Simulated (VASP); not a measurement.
# PdPt2S6 (P-3m1) in VASP: a series of runs

The runs below take PdPt2S6 through single point, with PBE.

Everything below comes from runs of VASP 6.6.1. Logs are shortened: lines on timing, memory, paths and dates and some standing lists are left out, and cuts for length are marked.

## (1) The cell of the first run

It takes space group P-3m1 (No. 164, trigonal). Conventional cell: a = 3.571 Å, b = 3.571 Å, c = 18.962 Å, α = 90.00°, β = 90.00°, γ = 120.00°. Within 3.2 Å of Pd (site symmetry -3m) lie 6 S at 2.40 Å. Pt (site symmetry 3m) has 6 S at 2.40 Å within 3.2 Å. Within 3.3 Å of S (site symmetry 3m) lie 3 Pd at 2.40 Å and 3 S at 3.21 Å. Within 3.3 Å of S (site symmetry 3m) lie 3 Pt at 2.40 Å and 3 S at 3.21 Å. Within 3.3 Å of S (site symmetry 3m) lie 3 Pt at 2.40 Å and 3 S at 3.21 Å.

## (2) Single point, PBE

INCAR reads:

```
SYSTEM = PdPt2S6
PREC     = Accurate       ! precision mode
ENCUT    = 500            ! plane-wave cutoff, eV
EDIFF    = 1E-6           ! SCF threshold, eV
ISMEAR   = 0              ! smearing method
SIGMA    = 0.02           ! smearing width, eV
LREAL    = .FALSE.        ! projectors in reciprocal space
LASPH    = .TRUE.         ! aspherical terms in the spheres
NELM     = 120            ! most SCF steps
ALGO     = Normal         ! electronic algorithm
ISIF     = 2              ! what is computed and relaxed
LWAVE    = .FALSE.        ! write WAVECAR
LCHARG   = .FALSE.        ! write CHGCAR
GGA      = PE             ! functional
NBANDS   = 43             ! bands
GGA_COMPAT= .FALSE.
```

KPOINTS reads:

```
Automatic mesh
0
G
  12 12 2
  0 0 0
```

POSCAR reads:

```
PdPt2S6
1.0
    3.5712623142      0.0000000289      0.0000000000
   -1.7856311821      3.0928038733      0.0000000000
    0.0000000000      0.0000000000     18.9619127000
Pd Pt S
1 2 6
Direct
    0.0000000000      0.0000000000      0.0000000000
    0.0000000000      0.0000000000      0.3322920000
    0.0000000000      0.0000000000      0.6677080000
    0.3333333333      0.6666666667      0.0648730000
    0.3333333333      0.6666666667      0.3971820000
    0.3333333333      0.6666666667      0.7325910000
    0.6666666667      0.3333333333      0.2674090000
    0.6666666667      0.3333333333      0.6028180000
    0.6666666667      0.3333333333      0.9351270000
```

Potentials or basis: VASP PAW PBE potentials, release 64 (Pd, Pt, S).

On the command line:

```console
> cat potpaw_PBE.64/Pd/POTCAR potpaw_PBE.64/Pt/POTCAR potpaw_PBE.64/S/POTCAR > POTCAR
> mpirun -np 1 vasp_std > vasp.out
```

OUTCAR:

```text
SYSTEM = PdPt2S6
   PREC = Accurate
   ENCUT = 500
   EDIFF = 1E-6
   ISMEAR = 0
   LREAL = .FALSE.
   LASPH = .TRUE.
   NELM = 120
   ISIF = 2
   GGA = PE

 ion  position               nearest neighbor table
   1  0.000  0.000  0.000-   4 2.40   9 2.40   9 2.40   4 2.40   9 2.40   4 2.40
   2  0.000  0.000  0.332-   7 2.40   7 2.40   7 2.40   5 2.40   5 2.40   5 2.40
   3  0.000  0.000  0.668-   6 2.40   6 2.40   6 2.40   8 2.40   8 2.40   8 2.40
   4  0.333  0.667  0.065-   1 2.40   1 2.40   1 2.40
   5  0.333  0.667  0.397-   2 2.40   2 2.40   2 2.40
   6  0.333  0.667  0.733-   3 2.40   3 2.40   3 2.40
   7  0.667  0.333  0.267-   2 2.40   2 2.40   2 2.40
   8  0.667  0.333  0.603-   3 2.40   3 2.40   3 2.40
   9  0.667  0.333  0.935-   1 2.40   1 2.40   1 2.40

  LATTYP: Found a hexagonal cell.
 ALAT       =     3.5712623142
 C/A-ratio  =     5.3095827278

  Lattice vectors:

 A1 = (   3.5712623142,   0.0000000289,   0.0000000000)
 A2 = (  -1.7856311821,   3.0928038733,   0.0000000000)
 A3 = (   0.0000000000,   0.0000000000,  18.9619127000)

Analysis of symmetry for initial positions (statically):
=====================================================================
 Subroutine PRICEL returns:
 Original cell was already a primitive cell.

 Routine SETGRP: Setting up the symmetry group for a
 hexagonal supercell.

 Subroutine GETGRP returns: Found 12 space group operations
 (whereof 12 operations were pure point group operations)
 out of a pool of 24 trial point group operations.

The static configuration has the point symmetry D_3d.

Analysis of symmetry for dynamics (positions and initial velocities):
=====================================================================
 Subroutine PRICEL returns:
 Original cell was already a primitive cell.

 Routine SETGRP: Setting up the symmetry group for a
 hexagonal supercell.

 Subroutine GETGRP returns: Found 12 space group operations
 (whereof 12 operations were pure point group operations)
 out of a pool of 24 trial point group operations.

The dynamic configuration has the point symmetry D_3d.

 Subroutine INISYM returns: Found 12 space group operations
 (whereof 12 operations are pure point group operations),
 and found     1 'primitive' translations

----------------------------------------------------------------------------------------

                                     Primitive cell

  volume of cell :     209.4384

  direct lattice vectors                    reciprocal lattice vectors
     3.571262314  0.000000029  0.000000000     0.280013034  0.161665603  0.000000000
    -1.785631182  3.092803873  0.000000000    -0.000000003  0.323331202  0.000000000
     0.000000000  0.000000000 18.961912700     0.000000000  0.000000000  0.052737296

  length of vectors
     3.571262314  3.571262314 18.961912700     0.323331202  0.323331202  0.052737296

  position of ions in fractional coordinates (direct lattice)
     0.000000000  0.000000000  0.000000000
     0.000000000  0.000000000  0.332292000
     0.000000000  0.000000000  0.667708000
     0.333333333  0.666666667  0.064873000
     0.333333333  0.666666667  0.397182000
     0.333333333  0.666666667  0.732591000
     0.666666667  0.333333333  0.267409000
     0.666666667  0.333333333  0.602818000
     0.666666667  0.333333333  0.935127000

  ion indices of the primitive-cell ions
   primitive index   ion index
                 1           1
                 2           2
                 3           3
                 4           4
                 5           5
                 6           6
                 7           7
                 8           8
                 9           9

----------------------------------------------------------------------------------------

 KPOINTS: Automatic mesh

Automatic generation of k-mesh.
 Grid dimensions read from file:
 generate k-points for:   12   12    2

 Generating k-lattice:

  Cartesian coordinates                     Fractional coordinates (reciprocal lattice)
     0.023334419  0.013472134  0.000000000     0.083333333  0.000000000  0.000000000
    -0.000000000  0.026944267  0.000000000     0.000000000  0.083333333  0.000000000
     0.000000000  0.000000000  0.026368648     0.000000000  0.000000000  0.500000000

  Length of vectors
     0.026944267  0.026944267  0.026368648

  Shift w.r.t. Gamma in fractional coordinates (k-lattice)
     0.000000000  0.000000000  0.000000000

 Subroutine IBZKPT returns following result:
 ===========================================

 Found     38 irreducible k-points:

 Following reciprocal coordinates:
            Coordinates               Weight
  0.000000  0.000000  0.000000      1.000000
  0.083333  0.000000  0.000000      6.000000
  0.166667  0.000000  0.000000      6.000000
  0.250000  0.000000  0.000000      6.000000
  0.333333 -0.000000  0.000000      6.000000
  0.416667  0.000000  0.000000      6.000000
[... 16 lines left out ...]
  0.250000  0.000000  0.500000      6.000000
  0.333333 -0.000000  0.500000      6.000000
 [... further k-points ...]
   k-points           NKPTS =     38   k-points in BZ     NKDIM =     38   number of bands    NBANDS=     43
   number of dos      NEDOS =    301   number of ions     NIONS =      9
   total plane-waves  NPLWV = 109760
   dimension x,y,z NGX =    28 NGY =   28 NGZ =  140
   dimension x,y,z NGXF=    56 NGYF=   56 NGZF=  280
   ions per type =               1   2   6
   NGX,Y,Z   is equivalent  to a cutoff of  13.03, 13.03, 12.27 a.u.
   NGXF,Y,Z  is equivalent  to a cutoff of  26.07, 26.07, 24.55 a.u.
 SYSTEM =  PdPt2S6
   PREC   = accura    normal or accurate (medium, high low for compatibility)
   ISTART =      0    job   : 0-new  1-cont  2-samecut
   ICHARG =      2    charge: 1-file 2-atom 10-const
   ISPIN  =      1    spin polarized calculation?
   LNONCOLLINEAR =      F non collinear calculations
   LSORBIT =      F    spin-orbit coupling
   LASPH  =      T    aspherical Exc in radial PAW
   ENCUT  =  500.0 eV  36.75 Ry    6.06 a.u.   6.51  6.51 34.57*2*pi/ulx,y,z
   NELM   =    120;   NELMIN=  2; NELMDL= -5     # of ELM steps
   EDIFF  = 0.1E-05   stopping-criterion for ELM
   LREAL  =      F    real-space projection
   EDIFFG = 0.1E-04   stopping-criterion for IOM
   NSW    =      0    number of steps for IOM
   IBRION =     -1    ionic relax: 0-MD 1-quasi-New 2-CG
   NFREE  =      0    steps in history (QN), initial steepest desc. (CG)
   ISIF   =      2    stress and relaxation
   ISYM   =      2    0-nonsym 1-usesym 2-fastsym
   POTIM  = 0.5000    time-step for ionic-motion
   TEBEG  =    0.0;   TEEND  =   0.0 temperature during run
   PSTRESS=    0.0 pullay stress
   NELECT =      66.0000    total number of electrons
   NUPDOWN=      -1.0000    fix difference up-down
   EMIN   =  10.00;   EMAX   =-10.00  energy-range for DOS
   EFERMI =   0.00;   METHOD = LEGACY
   ISMEAR =     0;   SIGMA  =   0.02  broadening in eV -4-tet -1-fermi 0-gaus
   EFERMI_NEDOS =   21; number of points for ismear=-14 and -15
   IALGO  =     38    algorithm
   IMIX   =      4    mixing-type and parameters
     AMIX     =   0.40;   BMIX     =  1.00
     AMIX_MAG =   1.60;   BMIX_MAG =  1.00
  volume/ion in A,a.u.               =      23.27       157.04
  Fermi-wavevector in a.u.,A,eV,Ry     =   1.114048  2.105246 16.886242  1.241104
  Thomas-Fermi vector in A             =   2.250639
   LORBIT       =      0    0 simple, 1 ext, 2 COOP (PROOUT), +10 PAW based schemes
   GGA     = PE    functional components
   LHFCALC =     F    Hartree Fock is set to
   AEXX    =    0.0000 exact exchange contribution
   IVDW    =     0    specifies the selected vdW correction
   LEPSILON=     F    determine dielectric tensor
   LRPA    =     F    only Hartree local field effects (RPA)
 non-spin polarized calculation
 Gauss-broadening in eV      SIGMA  =   0.02
  energy-cutoff  :      500.00
  volume of cell :      209.44
 maximum number of plane-waves:      5374
 NGX is ok and might be reduce to    28

 number of electron      65.9999993 magnetization

 Free energy of the ion-electron system (eV)
  ---------------------------------------------------
  ext. energy  EPLUGINS =         0.00000000
  ---------------------------------------------------
  free energy    TOTEN  =       -44.92245482 eV

  energy without entropy =      -44.92245482  energy(sigma->0) =      -44.92245482

 E-fermi :   3.4441     XC(G=0):  -9.0496

 val. band max:        3.3240831306   @ k =   0.1667   0.0000   0.5000
 cond. band min:       4.3765615557   @ k =   0.2500   0.0000   0.0000
 fundamental gap:      1.0524784252
 Fermi energy:         3.4441094064

 k-point     1 :       0.0000    0.0000    0.0000
  band No.  band energies     occupation
      1     -10.8459      2.00000
      2     -10.8308      2.00000
      3     -10.2387      2.00000
      4      -8.6583      2.00000
      5      -8.6251      2.00000
      6      -8.4183      2.00000
[... 35 lines left out ...]
     42       9.1613      0.00000
     43       9.4488      0.00000

 k-point     2 :       0.0833    0.0000    0.0000
  band No.  band energies     occupation
      1     -10.7608      2.00000
      2     -10.7458      2.00000
      3     -10.1660      2.00000
      4      -8.6773      2.00000
      5      -8.6455      2.00000
      6      -8.4263      2.00000
[... 35 lines left out ...]
     42       9.5525      0.00000
     43       9.7857      0.00000

 k-point     3 :       0.1667    0.0000    0.0000
  band No.  band energies     occupation
      1     -10.5160      2.00000
      2     -10.5011      2.00000
      3      -9.9572      2.00000
      4      -8.7295      2.00000
      5      -8.7019      2.00000
      6      -8.4493      2.00000
[... 919 lines left out ...]
      6      -8.4855      2.00000
[... 35 lines left out ...]
     42      10.0625      0.00000
     43      10.6123      0.00000

 k-point    24 :       0.3333   -0.0000    0.5000
  band No.  band energies     occupation
      1      -9.7230      2.00000
      2      -9.7108      2.00000
      3      -9.2819      2.00000
      4      -8.8695      2.00000
      5      -8.8534      2.00000
      6      -8.5320      2.00000
[... 35 lines left out ...]
     42       9.6729      0.00000
     43      10.5842      0.00000

 [... further k-points ...]
[... 5 lines left out ...]
  --------------------------------------------------------------------------------------
  -------------------------------------------------------------------------------------
  Total       -0.4837059     -0.4837059     -0.2673241     -0.0000000      0.0000000     -0.0000000
  in kB       -3.7002896     -3.7002896     -2.0449955     -0.0000000      0.0000000     -0.0000000
  external PRESSURE =      -3.1485249 kB  Pullay stress =       0.0000000 kB

 VOLUME and BASIS-vectors are now :
 -----------------------------------------------------------------------------
  energy-cutoff  :      500.00
  volume of cell :      209.44
      direct lattice vectors                 reciprocal lattice vectors
     3.571262314  0.000000029  0.000000000     0.280013034  0.161665603  0.000000000
    -1.785631182  3.092803873  0.000000000    -0.000000003  0.323331202  0.000000000
     0.000000000  0.000000000 18.961912700     0.000000000  0.000000000  0.052737296

 POSITION                                       TOTAL-FORCE (eV/Angst)
 -----------------------------------------------------------------------------------
      0.00000      0.00000      0.00000         0.000000      0.000000      0.000000
      0.00000      0.00000      6.30089         0.000000      0.000000     -0.000660
      0.00000      0.00000     12.66102         0.000000      0.000000      0.000660
     -0.00000      2.06187      1.23012         0.000000      0.000000     -0.026566
     -0.00000      2.06187      7.53133        -0.000000      0.000000     -0.036935
     -0.00000      2.06187     13.89133        -0.000000      0.000000     -0.036988
      1.78563      1.03093      5.07059         0.000000     -0.000000      0.036988
      1.78563      1.03093     11.43058        -0.000000     -0.000000      0.036935
      1.78563      1.03093     17.73180        -0.000000     -0.000000      0.026566
 -----------------------------------------------------------------------------------
    total drift:                                0.000000      0.000000      0.000000

  FREE ENERGIE OF THE ION-ELECTRON SYSTEM (eV)
  ---------------------------------------------------
  free  energy   TOTEN  =       -44.9224548191 eV

  energy  without entropy=      -44.9224548191  energy(sigma->0) =      -44.92245482
```

It took 6.6 min on 1 thread of Oxide Virtual Turin-like, shared host; peak memory 0.47 GiB.

What came out:

```yaml
Free_energy: -44.9225 eV
Pressure: -0.3 GPa
Largest_force: 0.037 eV/Å
Band_gap_on_the_k_mesh: 1.05 eV (least direct gap 1.19 eV)
```

Forces in eV/Å, atoms in the order of the input:
```
Pd   0.000  0.000  0.000
Pt   0.000  0.000 -0.001
Pt   0.000  0.000  0.001
S    0.000  0.000 -0.027
S    0.000  0.000 -0.037
S    0.000  0.000 -0.037
S    0.000  0.000  0.037
S    0.000  0.000  0.037
S    0.000  0.000  0.027
```

Caveat: spin-orbit coupling is left out, which moves the levels of the heavy elements; this functional lacks dispersion, which binds layers or chains, so the pressure and a relaxed spacing across them are unreliable.

## (3) Single point, PBE

This run uses another cell than the first one, of 23.77 Å³/atom.

INCAR reads:

```
ALGO = Normal
EDIFF = 1E-6
ENCUT = 500
GGA = PE
GGA_COMPAT = False
ISIF = 2
ISMEAR = 0
LASPH = True
LCHARG = False
LREAL = False
LWAVE = False
NBANDS = 43
NELM = 120
PREC = Accurate
SIGMA = 0.01
```

KPOINTS reads:

```
k-points
0
Gamma
  12 12 2
```

POSCAR reads:

```
PdPt2S6
1.0
    3.5704474703      0.0000000289      0.0000000000
   -1.7852237602      3.0920981977      0.0000000000
    0.0000000000      0.0000000000     19.3776945620
Pd Pt S
1 2 6
Direct
    0.0000000000      0.0000000000      0.0000000000
    0.0000000000      0.0000000000      0.3320329328
    0.0000000000      0.0000000000      0.6679670672
    0.3333333333      0.6666666667      0.0635084228
    0.3333333333      0.6666666667      0.3955652863
    0.3333333333      0.6666666667      0.7314901391
    0.6666666667      0.3333333333      0.2685098609
    0.6666666667      0.3333333333      0.6044347137
    0.6666666667      0.3333333333      0.9364915772
```

Potentials or basis: VASP PAW PBE potentials, release 64 (Pd, Pt, S).

On the command line:

```console
> cat potpaw_PBE.64/Pd/POTCAR potpaw_PBE.64/Pt/POTCAR potpaw_PBE.64/S/POTCAR > POTCAR
> mpirun -np 1 vasp_std > vasp.out
```

Run time: 9.8 min. Hardware: 1 thread of Oxide Virtual Turin-like, shared host; peak memory 0.47 GiB.

The run converged. Its results:

```yaml
Free_energy: -44.9232 eV
Pressure: -0.3 GPa
Largest_force: 0.037 eV/Å
Band_gap_on_the_k_mesh: 1.09 eV (least direct gap 1.21 eV)
```

Forces on the atoms (eV/Å):
```
Pd   0.000  0.000  0.000
Pt   0.000  0.000  0.000
Pt   0.000  0.000  0.000
S    0.000  0.000 -0.026
S    0.000  0.000 -0.037
S    0.000  0.000 -0.037
S    0.000  0.000  0.037
S    0.000  0.000  0.037
S    0.000  0.000  0.026
```

Stress tensor (GPa, compression positive):
```
-0.36  0.00  0.00
 0.00 -0.36  0.00
 0.00  0.00 -0.24
```

Levels at points of the mesh, in eV from the valence-band top:
```
           k point  band 31  band 32  band 33  band 34  band 35  band 36
(0.00, 0.00, 0.00)    -0.34    -0.15    -0.15     2.41     2.41     3.03
(0.50, 0.00, 0.00)    -1.65    -1.46    -1.29     1.92     2.22     2.61
(0.00, 0.00, 0.50)    -0.40    -0.15    -0.15     2.41     2.41     3.03
(0.50, 0.00, 0.50)    -1.59    -1.52    -1.27     1.92     2.22     2.61
```

Caveat: spin-orbit coupling is left out, which moves the levels of the heavy elements; this functional lacks dispersion, which binds layers or chains, so the pressure and a relaxed spacing across them are unreliable. A k mesh can miss the band edges.
